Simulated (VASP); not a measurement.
# BiC (Fm-3m) in VASP: further runs, part 2 of 2

VASP 6.6.1. Earlier steps stand in the parts before.

## (4) Relaxation of cell and atoms, PBE

This run uses another cell than the first one, of 19.46 Å³/atom.

Contents of INCAR:

```
  ALGO = Normal
  EDIFF = 1E-7
  EDIFFG = -0.04
  ENCUT = 600
  GGA = PE
  GGA_COMPAT = False
  IBRION = 2
  ISIF = 3
  ISMEAR = 0
  LASPH = True
  LCHARG = False
  LREAL = False
  LWAVE = False
  NELM = 120
  NELMIN = 4
  NSW = 90
  PREC = Accurate
  SIGMA = 0.1
```

Contents of KPOINTS:

```
k-points
0
Gamma
  6 6 6
```

Contents of POSCAR:

```
BiC
1.0
    0.0000000000      2.6899353926      2.6899353926
    2.6899353926      0.0000000000      2.6899353926
    2.6899353926      2.6899353926      0.0000000000
Bi C
1 1
Direct
    0.0000000000      0.0000000000      0.0000000000
    0.5000000000      0.5000000000      0.5000000000
```

Potentials or basis: VASP PAW PBE potentials, release 64 (Bi_d, C).

Started as:

```sh
$ cat potpaw_PBE.64/Bi_d/POTCAR potpaw_PBE.64/C/POTCAR > POTCAR
$ mpirun -np 1 vasp_std > vasp.out
```

OUTCAR:

```text
EDIFF = 1E-7
   EDIFFG = -0.04
   ENCUT = 600
   GGA = PE
   IBRION = 2
   ISIF = 3
   ISMEAR = 0
   LASPH = True
   LREAL = False
   NELM = 120
   NELMIN = 4
   NSW = 90
   PREC = Accurate

 ion  position               nearest neighbor table
   1  0.000  0.000  0.000-   2 2.69   2 2.69   2 2.69   2 2.69   2 2.69   2 2.69
   2  0.500  0.500  0.500-   1 2.69   1 2.69   1 2.69   1 2.69   1 2.69   1 2.69

  LATTYP: Found a face centered cubic cell.
 ALAT       =     5.3798707852

  Lattice vectors:

 A1 = (   0.0000000000,   2.6899353926,   2.6899353926)
 A2 = (   2.6899353926,   0.0000000000,   2.6899353926)
 A3 = (   2.6899353926,   2.6899353926,   0.0000000000)

Analysis of symmetry for initial positions (statically):
=====================================================================
 Subroutine PRICEL returns:
 Original cell was already a primitive cell.

 Routine SETGRP: Setting up the symmetry group for a
 face centered cubic supercell.

 Subroutine GETGRP returns: Found 48 space group operations
 (whereof 48 operations were pure point group operations)
 out of a pool of 48 trial point group operations.

The static configuration has the point symmetry O_h .

Analysis of symmetry for dynamics (positions and initial velocities):
=====================================================================
 Subroutine PRICEL returns:
 Original cell was already a primitive cell.

 Routine SETGRP: Setting up the symmetry group for a
 face centered cubic supercell.

 Subroutine GETGRP returns: Found 48 space group operations
 (whereof 48 operations were pure point group operations)
 out of a pool of 48 trial point group operations.

The dynamic configuration has the point symmetry O_h .

 Subroutine INISYM returns: Found 48 space group operations
 (whereof 48 operations are pure point group operations),
 and found     1 'primitive' translations

----------------------------------------------------------------------------------------

                                     Primitive cell

  volume of cell :      38.9274

  direct lattice vectors                    reciprocal lattice vectors
     0.000000000  2.689935393  2.689935393    -0.185878070  0.185878070  0.185878070
     2.689935393  0.000000000  2.689935393     0.185878070 -0.185878070  0.185878070
     2.689935393  2.689935393  0.000000000     0.185878070  0.185878070 -0.185878070

  length of vectors
     3.804143114  3.804143114  3.804143114     0.321950262  0.321950262  0.321950262

  position of ions in fractional coordinates (direct lattice)
     0.000000000  0.000000000  0.000000000
     0.500000000  0.500000000  0.500000000

  ion indices of the primitive-cell ions
   primitive index   ion index
                 1           1
                 2           2

----------------------------------------------------------------------------------------

 KPOINTS: k-points

Automatic generation of k-mesh.
 Grid dimensions read from file:
 generate k-points for:    6    6    6

 Generating k-lattice:

  Cartesian coordinates                     Fractional coordinates (reciprocal lattice)
    -0.030979678  0.030979678  0.030979678     0.166666667  0.000000000  0.000000000
     0.030979678 -0.030979678  0.030979678     0.000000000  0.166666667  0.000000000
     0.030979678  0.030979678 -0.030979678     0.000000000  0.000000000  0.166666667

  Length of vectors
     0.053658377  0.053658377  0.053658377

  Shift w.r.t. Gamma in fractional coordinates (k-lattice)
     0.000000000  0.000000000  0.000000000

 Subroutine IBZKPT returns following result:
 ===========================================

 Found     16 irreducible k-points:

 Following reciprocal coordinates:
            Coordinates               Weight
  0.000000  0.000000  0.000000      1.000000
  0.166667  0.000000  0.000000      8.000000
  0.333333  0.000000  0.000000      8.000000
  0.500000  0.000000  0.000000      4.000000
  0.166667  0.166667  0.000000      6.000000
  0.333333  0.166667  0.000000     24.000000
[... 8 lines left out ...]
 -0.333333  0.333333  0.166667     24.000000
 -0.333333  0.500000  0.166667     12.000000
   k-points           NKPTS =     16   k-points in BZ     NKDIM =     16   number of bands    NBANDS=     13
   number of dos      NEDOS =    301   number of ions     NIONS =      2
   total plane-waves  NPLWV =  27000
   dimension x,y,z NGX =    30 NGY =   30 NGZ =   30
   dimension x,y,z NGXF=    60 NGYF=   60 NGZF=   60
   ions per type =               1   1
   NGX,Y,Z   is equivalent  to a cutoff of  13.11, 13.11, 13.11 a.u.
   NGXF,Y,Z  is equivalent  to a cutoff of  26.22, 26.22, 26.22 a.u.
 SYSTEM =  unknown system
   PREC   = accura    normal or accurate (medium, high low for compatibility)
   ISTART =      0    job   : 0-new  1-cont  2-samecut
   ICHARG =      2    charge: 1-file 2-atom 10-const
   ISPIN  =      1    spin polarized calculation?
   LNONCOLLINEAR =      F non collinear calculations
   LSORBIT =      F    spin-orbit coupling
   LASPH  =      T    aspherical Exc in radial PAW
   ENCUT  =  600.0 eV  44.10 Ry    6.64 a.u.   7.60  7.60  7.60*2*pi/ulx,y,z
   NELM   =    120;   NELMIN=  4; NELMDL= -5     # of ELM steps
   EDIFF  = 0.1E-06   stopping-criterion for ELM
   LREAL  =      F    real-space projection
   EDIFFG = -.4E-01   stopping-criterion for IOM
   NSW    =     90    number of steps for IOM
   IBRION =      2    ionic relax: 0-MD 1-quasi-New 2-CG
   NFREE  =      1    steps in history (QN), initial steepest desc. (CG)
   ISIF   =      3    stress and relaxation
   ISYM   =      2    0-nonsym 1-usesym 2-fastsym
   POTIM  = 0.5000    time-step for ionic-motion
   TEBEG  =    0.0;   TEEND  =   0.0 temperature during run
   PSTRESS=    0.0 pullay stress
   NELECT =      19.0000    total number of electrons
   NUPDOWN=      -1.0000    fix difference up-down
   EMIN   =  10.00;   EMAX   =-10.00  energy-range for DOS
   EFERMI =   0.00;   METHOD = LEGACY
   ISMEAR =     0;   SIGMA  =   0.10  broadening in eV -4-tet -1-fermi 0-gaus
   EFERMI_NEDOS =   21; number of points for ismear=-14 and -15
   IALGO  =     38    algorithm
   IMIX   =      4    mixing-type and parameters
     AMIX     =   0.40;   BMIX     =  1.00
     AMIX_MAG =   1.60;   BMIX_MAG =  1.00
  volume/ion in A,a.u.               =      19.46       131.35
  Fermi-wavevector in a.u.,A,eV,Ry     =   1.288964  2.435789 22.605109  1.661429
  Thomas-Fermi vector in A             =   2.420886
   LORBIT       =      0    0 simple, 1 ext, 2 COOP (PROOUT), +10 PAW based schemes
   GGA     = PE    functional components
   LHFCALC =     F    Hartree Fock is set to
   AEXX    =    0.0000 exact exchange contribution
   IVDW    =     0    specifies the selected vdW correction
   LEPSILON=     F    determine dielectric tensor
   LRPA    =     F    only Hartree local field effects (RPA)
 conjugate gradient relaxation of ions
 non-spin polarized calculation
 Gauss-broadening in eV      SIGMA  =   0.10
  energy-cutoff  :      600.00
  volume of cell :       38.93
 maximum number of plane-waves:      1315
   NGX = 15   NGY = 15   NGZ = 15

--------------------------------------- Ionic step        1  -------------------------------------------

 number of electron      19.0000002 magnetization

 Free energy of the ion-electron system (eV)
  ---------------------------------------------------
  ext. energy  EPLUGINS =         0.00000000
  ---------------------------------------------------
  free energy    TOTEN  =        -9.50549965 eV

  energy without entropy =       -9.49622758  energy(sigma->0) =       -9.50086362

------------------------ aborting loop because EDIFF is reached ----------------------------------------

  FORCE on cell =-STRESS in cart. coord.  units (eV):
  Direction    XX          YY          ZZ          XY          YZ          ZX
  --------------------------------------------------------------------------------------
  -------------------------------------------------------------------------------------
  Total       -2.4436272     -2.4436272     -2.4436272      0.0000000      0.0000000      0.0000000
  in kB     -100.5749875   -100.5749875   -100.5749875      0.0000000      0.0000000      0.0000000
  external PRESSURE =    -100.5749875 kB  Pullay stress =       0.0000000 kB
[... 57 lines left out ...]
  energy  without entropy=       -9.6485603357  energy(sigma->0) =       -9.65171044

--------------------------------------- Ionic step        3  -------------------------------------------

 number of electron      19.0000000 magnetization

 Free energy of the ion-electron system (eV)
  ---------------------------------------------------
  ext. energy  EPLUGINS =         0.00000000
  ---------------------------------------------------
  free energy    TOTEN  =        -9.67915071 eV

  energy without entropy =       -9.66892518  energy(sigma->0) =       -9.67403795

 E-fermi :   8.6475     XC(G=0): -11.3021

 val. band max:        8.6346299354   @ k =  -0.1667   0.1667   0.0000
 cond. band min:       8.6747317958   @ k =   0.5000   0.3333   0.1667
 fundamental gap:      0.0401018604
 Fermi energy:         8.6475416538

 k-point     1 :       0.0000    0.0000    0.0000
  band No.  band energies     occupation
      1     -14.0345      2.00000
      2     -14.0345      2.00000
      3     -14.0345      2.00000
      4     -13.9656      2.00000
      5     -13.9656      2.00000
      6      -6.2844      2.00000
      7       5.3895      2.00000
      8       7.7639      2.00000
      9       7.7639      2.00000
     10       7.7639      2.00000
     11      15.5488      0.00000
     12      15.5488      0.00000
     13      15.5488      0.00000
[... 267 lines left out ...]
  FREE ENERGIE OF THE ION-ELECTRON SYSTEM (eV)
  ---------------------------------------------------
  free  energy   TOTEN  =        -9.6791507149 eV

  energy  without entropy=       -9.6689251769  energy(sigma->0) =       -9.67403795

 reached required accuracy - stopping structural energy minimisation
```

OSZICAR:

```text
N       E                     dE             d eps       ncg     rms          rms(c)
DAV:   1     0.142804835812E+03    0.14280E+03   -0.10963E+04   416   0.183E+03
DAV:   2    -0.878003526574E+00   -0.14368E+03   -0.14157E+03   456   0.409E+02
DAV:   3    -0.102141810935E+02   -0.93362E+01   -0.90085E+01   546   0.102E+02
[... 33 lines left out ...]
DAV:   6    -0.967914448780E+01    0.40130E-05   -0.21225E-04   504   0.121E-01    0.244E-02
DAV:   7    -0.967914833422E+01   -0.38464E-05   -0.10669E-04   451   0.105E-01    0.517E-03
DAV:   8    -0.967915083729E+01   -0.25031E-05   -0.10341E-05   542   0.476E-02    0.131E-03
DAV:   9    -0.967915065197E+01    0.18532E-06   -0.22604E-07   367   0.689E-03    0.327E-04
DAV:  10    -0.967915071489E+01   -0.62919E-07   -0.15013E-08   223   0.163E-03
   3 F= -.96791507E+01 E0= -.96740379E+01  d E =-.173651E+00
```

CONTCAR:

```text
BiC
   1.00000000000000
     0.0000000000000000    2.5715547483147883    2.5715547483147883
     2.5715547483147883    0.0000000000000000    2.5715547483147883
     2.5715547483147883    2.5715547483147883    0.0000000000000000
  Bi              C
     1     1
Direct
     0.0000000000000000    0.0000000000000000    0.0000000000000000
     0.5000000000000000    0.5000000000000000    0.5000000000000000

  0.00000000E+00  0.00000000E+00  0.00000000E+00
  0.00000000E+00  0.00000000E+00  0.00000000E+00
```

It took 37 s on 1 thread of Intel Xeon 8259CL, shared host; peak memory 0.18 GiB.

Results:

| Quantity | Value |
| --- | --- |
| Free energy | -9.6792 eV |
| Relaxed volume | 17.01 Å³/atom |
| Relaxed cell | a = 3.637 Å, b = 3.637 Å, c = 3.637 Å, α = 60.00°, β = 60.00°, γ = 60.00° |
| Space group after relaxing (to 0.1 Å) | Fm-3m (No. 225) |
| Energy gained by relaxing | 86.8 meV/atom |
| Ionic steps | 3 |
| Pressure after relaxing | 0.0 GPa |
| Band gap on the k mesh | zero (an odd number of electrons rules out a gap without spin polarisation) |

Step by step:
| step | energy change (eV) | largest force (eV/Å) | pressure (GPa) | volume (Å³) |
| --- | --- | --- | --- | --- |
| 1 | 0.0000 | 0.0000 | -10.06 | 38.93 |
| 2 | -0.1494 | 0.0000 | 5.27 | 32.44 |
| 3 | -0.1737 | 0.0000 | -0.05 | 34.01 |

Final structure:
```
Bi C
1.0
     0.00000    2.57155    2.57155
     2.57155    0.00000    2.57155
     2.57155    2.57155    0.00000
Bi C
1 1
Cartesian
  0.0000 0.0000 0.0000
  2.5716 2.5716 2.5716
```

Caveat: spin-orbit coupling is left out, which moves the levels of the heavy elements; an odd number of electrons without spin polarisation forces a metal; a magnetic or distorted state may lie lower.

## (5) Summary

| task | cell | gap on the mesh (eV) | pressure (GPa) |
| --- | --- | --- | --- |
| single point | a = 3.635 Å, angles 60.0°, 2 atoms | none | 0.0 |
| single point | a = 3.804 Å, angles 60.0°, 2 atoms | none | -10.1 |
| relaxation of cell and atoms | relaxed from a = 3.804 Å, angles 60.0°, 2 atoms | none | 0.0 |

Alike in all rows: level PBE; potentials or basis VASP PAW PBE potentials, release 64 (Bi_d, C); no spin polarisation; k mesh 6 × 6 × 6; cutoff (eV) 600; smearing gaussian 0.1 eV.

Caveats: spin-orbit coupling is left out, which moves the levels of the heavy elements; an odd number of electrons without spin polarisation forces a metal; a magnetic or distorted state may lie lower; the cell stands under tension (at least some runs).

Total energies depend on the potentials used, so only differences within one code and one set of settings carry meaning.

The gap in the log of VASP goes by the Fermi energy; the results here count the filled bands.